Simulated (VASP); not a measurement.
Runs of VASP 6.6.1 on CdF2. It takes space group Fm-3m (No. 225, cubic). Conventional cell: a = 5.481 Å, b = 5.481 Å, c = 5.481 Å, α = 90.00°, β = 90.00°, γ = 90.00°. Cd (site symmetry m-3m) has 8 F at 2.37 Å within 3.1 Å. F (site symmetry -43m) has 4 Cd at 2.37 Å and 6 F at 2.74 Å within 3.1 Å. 

```tsv
task	level	spin	cell	cutoff (eV)	smearing	gap on the mesh (eV)	pressure (GPa)	relaxed volume (Å³/atom)
single point	revPBE	off	as given	600	gaussian 0.02 eV	3.04	3.7	-
relaxation of cell and atoms	PBE	off	relaxed	600	gaussian 0.01 eV	(b)	0.0	13.78
single point	r2SCAN	off	as given	660	gaussian 0.02 eV	(a)	-4.6	-
relaxation of cell and atoms	revPBE	off	relaxed	600	gaussian 0.01 eV	(c)	0.0	14.29
single point	PBE	collinear	as given	600	gaussian 0.02 eV	2.89	0.4	-
```

Alike in all rows: potentials or basis VASP PAW PBE potentials, release 64 (Cd, F); k mesh 8 × 8 × 8.

Question: Estimate the missing entries.

Answer: (a) 3.57; (b) 2.87; (c) 2.90.

Caveats: the PAW data sets were made with another functional, which shifts forces and pressure a little (at least some runs); the cell stands under pressure (at least some runs); the cell stands under tension (at least some runs).

A k mesh can miss the band edges, and the runs leave out spin-orbit coupling on Cd.

Wall-clock times with 3 atoms in the input: revPBE single point, 15 s; PBE single point, 32 s; PBE cell relaxation, 33 s; r2SCAN single point, 46 s; revPBE cell relaxation, 52 s. They ran on one MPI rank of Intel Xeon 8481C. Launch command: `mpirun -np 1 vasp_std > vasp.out`. This isn't a like-for-like benchmark. The hosts were shared with other jobs, which can slow a run.
